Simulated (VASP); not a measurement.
NbTe: relaxation of cell and atoms with revPBE+D4+U

NbTe:

```xyz
2
Lattice="3.6015 0.0000 0.0000 -1.8007 3.1190 0.0000 0.0000 0.0000 3.5929" Properties=species:S:1:pos:R:3 pbc="T T T"
Te    1.8007    1.0397    0.0000
Nb    0.0000    0.0000    1.7965
```

- Program: VASP 6.6.1
- Task: relaxation of cell and atoms
- Functional: revPBE
- Dispersion: D4
- Potentials or basis: VASP PAW PBE potentials, release 64 (Te, Nb_sv)
- Cutoff: 500 eV
- k mesh: 8 × 8 × 7
- Occupations: fermi-dirac, width 0.02 eV
- Spin: no spin polarisation
- Hubbard terms: Nb d U = 6.0 eV
- Dipole correction: no
- Further INCAR settings: ALGO = Normal; EDIFF = 1e-07; IBRION = 2; EDIFFG = -0.005; NSW = 80; ISIF = 3

```json
{
  "Relaxed volume": "21.82 Å³/atom",
  "Relaxed cell": "a = 3.654 Å, b = 3.654 Å, c = 3.775 Å, α = 90.00°, β = 90.00°, γ = 120.00°",
  "Space group after relaxing (to 0.1 Å)": "P-6m2 (No. 187)",
  "Energy gained by relaxing": "72.4 meV/atom",
  "Ionic steps": "10",
  "Pressure after relaxing": "0.0 GPa",
  "Band gap on the k mesh": "zero (an odd number of electrons rules out a gap without spin polarisation)",
  "Dispersion energy per atom": "-0.751 eV"
}
```

The path:
```csv
step,energy change (eV),largest force (eV/Å),pressure (GPa),volume (Å³)
1,0.0000,0.0000,13.10,40.36
2,0.2095,0.0000,-13.77,50.76
3,-0.1407,0.0000,-0.70,44.04
4,-0.1410,0.0000,-0.28,43.90
5,-0.1410,0.0000,-0.07,43.82
6,-0.1438,0.0000,0.05,43.70
7,-0.1448,0.0000,0.18,43.59
8,-0.1448,0.0000,0.17,43.59
9,-0.1447,0.0000,-0.29,43.75
10,-0.1448,0.0000,0.02,43.64
```

Final structure:
```
CELL_PARAMETERS angstrom
3.65367 0.00000 0.00000
-1.82684 3.16417 0.00000
0.00000 0.00000 3.77518
ATOMIC_POSITIONS crystal
Te 0.66667 0.33333 0.00000
Nb 0.00000 0.00000 0.50000
```

Levels at points of the mesh, in eV from the Fermi level:
| k point | band 7 | band 8 | band 9 | band 10 | band 11 | band 12 | band 13 |
| --- | --- | --- | --- | --- | --- | --- | --- |
| (0.00, 0.00, 0.00) | -3.16 | -3.16 | -3.14 | 0.15 | 0.15 | 2.23 | 2.23 |
| (0.50, 0.00, 0.00) | -4.33 | -2.88 | -2.75 | -0.25 | 1.47 | 1.85 | 2.56 |

Eigenvalues of the final occupation matrices:
```tsv
site	spin	trace	eigenvalues
site 2 d	1	1.07	0.16 0.22 0.22 0.23 0.23
site 2 d	2	1.07	0.16 0.22 0.22 0.23 0.23
```

Wall time 110 s on 1 thread of Intel(R) Xeon(R) Processor (Emerald Rapids) (shared host), peak memory 0.18 GiB.

Caveat: the PAW data sets were made with another functional, which shifts forces and pressure a little; spin-orbit coupling is left out, which moves the levels of the heavy elements; an odd number of electrons without spin polarisation forces a metal; a magnetic or distorted state may lie lower; U without spin polarisation on a metal has little footing; the U is typed as a test and isn't derived for this compound.
